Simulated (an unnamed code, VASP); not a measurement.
# WS: VASP beside the unnamed code

```
W S
1.0
     0.00000    2.95947    2.95947
     2.95947    0.00000    2.95947
     2.95947    2.95947    0.00000
W S
1 1
Direct
  0.00000 0.00000 0.00000
  0.25000 0.25000 0.25000
```

Alike in both runs: task relaxation of cell and atoms; functional r2SCAN; k mesh 12 × 12 × 12; occupations gaussian, width 0.1 eV; no spin polarisation; Hubbard terms W d U = 6.2 eV.

```csv
,VASP,unnamed code
version,VASP 6.6.1,unnamed code
potentials or method,"VASP PAW PBE potentials, release 64 (W_sv, S), cutoff 600 eV","scalar-relativistic, plane waves, PAW"
valence electrons in the cell,20,20
```

The unnamed code gave:

```
relaxed volume (Å³/atom)                                                      : 24.14
relaxed length of the cell vector where the two differ most in proportion (Å) : 4.087
```

**Question.** Estimate VASP's values.

**Answer.** Relaxed volume (Å³/atom): 20.44; relaxed length of the cell vector where the two differ most in proportion (Å): 3.867.

VASP's potentials were made for PBE, not for r2SCAN. The programs project onto different local orbitals, so the same U acts differently, and such runs can settle in different states.

Neither program's run includes spin-orbit coupling. Noted on VASP's run: the volume moved by over 15 %.

Cost of the runs:

- unnamed code: 72 s of wall time on 1 thread of an Intel Xeon Platinum 8375C (Ice Lake), started by `dft run input.yaml --threads 1 --pin off --max-ram 2560MiB --backend cpu --events-out ev --progress --plain --runs-dir out`.

Each run was timed once on a host shared with other jobs, which can slow it. The unnamed code's time covers its whole relaxation, of 5 steps. The unnamed code was a development build. These times show the scale of the cost.
